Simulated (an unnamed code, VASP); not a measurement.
# Two plane-wave programs on Na7Bi

Contents of INCAR:

```
SYSTEM = Na7Bi
PREC = Accurate
ENCUT = 600
EDIFF = 1E-6
ISMEAR = 0
SIGMA = 0.1
LREAL = .FALSE.
LASPH = .TRUE.
NELM = 60
ALGO = Fast
ISIF = 3
LWAVE = .FALSE.
LCHARG = .FALSE.
GGA = PE
IBRION = 2
NSW = 100
EDIFFG = -0.01
```

The input KPOINTS:

```
Automatic mesh
0
G
  6 6 6
  0 0 0
```

Contents of POSCAR:

```
Na7Bi
1.0
    0.0000000000      5.1002847327      5.1002847327
    5.1002847327      0.0000000000      5.1002847327
    5.1002847327      5.1002847327      0.0000000000
Na Bi
7 1
Direct
    0.5000000000      0.0000000000      0.0000000000
    0.0000000000      0.5000000000      0.5000000000
    0.0000000000      0.5000000000      0.0000000000
    0.5000000000      0.0000000000      0.5000000000
    0.0000000000      0.0000000000      0.5000000000
    0.5000000000      0.5000000000      0.0000000000
    0.5000000000      0.5000000000      0.5000000000
    0.0000000000      0.0000000000      0.0000000000
```

Input for the unnamed code:

```yaml
crystal:
  lattice:
    - [0.0, 5.1002847327, 5.1002847327]
    - [5.1002847327, 0.0, 5.1002847327]
    - [5.1002847327, 5.1002847327, 0.0]
  atoms:
    - { symbol: Na, position: [0.5, 0.0, 0.0] }
    - { symbol: Na, position: [0.0, 0.5, 0.5] }
    - { symbol: Na, position: [0.0, 0.5, 0.0] }
    - { symbol: Na, position: [0.5, 0.0, 0.5] }
    - { symbol: Na, position: [0.0, 0.0, 0.5] }
    - { symbol: Na, position: [0.5, 0.5, 0.0] }
    - { symbol: Na, position: [0.5, 0.5, 0.5] }
    - { symbol: Bi, position: [0.0, 0.0, 0.0] }
basis:
  ecutwfc: 420
kpoints:
  mp_grid: { grid: [6, 6, 6] }
hamiltonian:
  xc: pbe
scf:
  occupations: { method: gaussian, width: 0.1 }
output:
  forces: true
  stress: true
  eigenvalues: true
relax:
  adjacent_minimum: "off"
  f_tol: 0.01
  max_steps: 80
  cell: { stress_tol: 0.05 }
```

Change from the starting cell: species swapped into the Zn7Tc type (Fm-3m, No. 225).

Alike in both runs: task relaxation of cell and atoms; functional PBE; k mesh 6 × 6 × 6; occupations gaussian, width 0.1 eV; no spin polarisation.

|  | VASP | unnamed code |
| --- | --- | --- |
| version | VASP 6.6.1 | unnamed code |
| potentials or method | VASP PAW PBE potentials, release 64 (Na_pv, Bi_d) | scalar-relativistic, plane waves, PAW |
| plane-wave cutoff (eV) | 600 | 420 |
| valence electrons in the cell | 64 | 78 |

|  | VASP | unnamed code | unnamed code less VASP |
| --- | --- | --- | --- |
| gap on the k mesh at the Fermi level, each at its own relaxed structure (eV) | none | none | - |
| relaxed volume (Å³/atom) | 32.79 | 32.80 | +0.008 |
| relaxed length of the cell vector where the two differ most in proportion (Å) | 7.186 | 7.186 | +0.0006 |

A gap of «none» marks a metal or a gap that the smearing closes. VASP's potentials hold 64 valence electrons a cell and the unnamed code's 78, so a difference there can come from the potentials and not from the codes.

Spin-orbit coupling is off throughout.

Cost of the runs:

|  | unnamed code | VASP |
| --- | --- | --- |
| wall time | 38 s | not given |
| run on | 1 thread | 1 core |
| processor | Intel Xeon Platinum 8488C (Sapphire Rapids) | Intel Xeon 8259CL |
| launch command | `dft run input.yaml --threads 1 --pin off --max-ram 2048MiB --backend cpu --events-out ev --progress --plain --runs-dir out` | `mpirun -np 1 vasp_std > vasp.out` |

Each run was timed once on a host shared with other jobs, which can slow it. The unnamed code's time covers its whole relaxation, of 4 steps. The unnamed code was a development build. These times show the scale of the cost.
